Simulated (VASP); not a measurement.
Set up this calculation in VASP 6.6.1, as the native input.

- Task: single point
- Functional: PBE
- Potentials or basis: VASP PAW PBE potentials, release 64 (Fe)
- Cutoff: 600 eV
- k mesh: 13 × 13 × 13
- Occupations: gaussian, width 0.1 eV
- Spin: collinear spin, ferromagnetic start
- Starting moments: [1.59] μB
- Fixed moment: 1.59 μB
- Dipole correction: no
- Further INCAR settings: ALGO = Normal; EDIFF = 1e-06; NBANDS = 14

The structure of Fe lies in POSCAR:

```
Fe
1.0
   -1.4550000000      1.4550000000      1.4550000000
    1.4550000000     -1.4550000000      1.4550000000
    1.4550000000      1.4550000000     -1.4550000000
Fe
1
Direct
    0.0000000000      0.0000000000      0.0000000000
```

The input as run:

INCAR

```
PREC     = Accurate       # precision mode
ENCUT    = 600            # plane-wave cutoff, eV
EDIFF    = 1E-6           # SCF threshold, eV
ISMEAR   = 0              # smearing method
SIGMA    = 0.1            # smearing width, eV
LREAL    = False          # projectors in reciprocal space
LASPH    = True           # aspherical terms in the spheres
NELM     = 200            # most SCF steps
ALGO     = Normal         # electronic algorithm
ISIF     = 2              # what is computed and relaxed
LWAVE    = False          # write WAVECAR
LCHARG   = True           # write CHGCAR
ISPIN    = 2              # spin polarisation
MAGMOM   = 1.59           # initial moments
LORBIT   = 11             # projections on sites
NUPDOWN  = 1.59           # fixed moment
LMAXMIX  = 4              # l up to which the mixer works
GGA      = PE             # functional
LELF     = True           # ELF
LVHAR    = True         
NBANDS   = 14             # bands
GGA_COMPAT= False
```

KPOINTS

```
Automatic mesh
0
Gamma
  13 13 13
```

Potentials or basis: VASP PAW PBE potentials, release 64 (Fe).

The run is started by

```sh
$ cat potpaw_PBE.64/Fe/POTCAR > POTCAR
$ mpirun -np 1 vasp_std > vasp.out
```

It gave:

| Quantity | Value |
| --- | --- |
| Pressure | -22.2 GPa |
| Net moment | 1.59 μB per cell |
| Site moments | Fe +1.62 μB |
| Valence electrons inside the program's atomic spheres | Fe 7.11 |

Caveat: the cell stands under tension; the total moment is fixed, so each spin has its own Fermi level and the state may be an excited one.

Run time: 30 s on 1 thread of Intel(R) Xeon(R) Processor (Emerald Rapids) (shared host), peak memory 0.15 GiB.
